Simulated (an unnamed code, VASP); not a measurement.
## TePb: VASP beside the unnamed code

```
Te Pb
1.0
     0.00000    3.30047    3.30047
     3.30047    0.00000    3.30047
     3.30047    3.30047    0.00000
Te Pb
1 1
Direct
  0.50000 0.50000 0.50000
  0.00000 0.00000 0.00000
```

Alike in both runs: task single point; functional r2SCAN; k mesh 8 × 8 × 8; occupations gaussian, width 0.02 eV; no spin polarisation.

|  | VASP | unnamed code |
| --- | --- | --- |
| version | VASP 6.6.1 | unnamed code |
| potentials or method | VASP PAW PBE potentials, release 64 (Te, Pb_d) | scalar-relativistic, plane waves, PAW |
| plane-wave cutoff (eV) | 520 | 500 |
| valence electrons in the cell | 20 | 30 |

```tsv
	VASP	unnamed code	unnamed code less VASP
gap on the k mesh at the Fermi level (eV)	1.15	1.15	-0.003
least direct gap on the mesh (eV)	1.15	1.15	-0.003
pressure (GPa)	-1.2	-1.2	+0.01
```

VASP's potentials were made for PBE, not for r2SCAN. VASP's potentials hold 20 valence electrons a cell and the unnamed code's 30, so a difference there can come from the potentials and not from the codes.

Neither program's run includes spin-orbit coupling.

Run times:

- unnamed code: 5.6 s of wall time on 1 thread of an Arm Neoverse V2, started by `dft run input.yaml --threads 1 --pin off --max-ram 2560MiB --backend cpu --events-out ev --progress --plain --runs-dir out`.

Each time is that of a single run on a shared host, so it is rough. A time includes anything else that the run computed. The unnamed code was a development build.
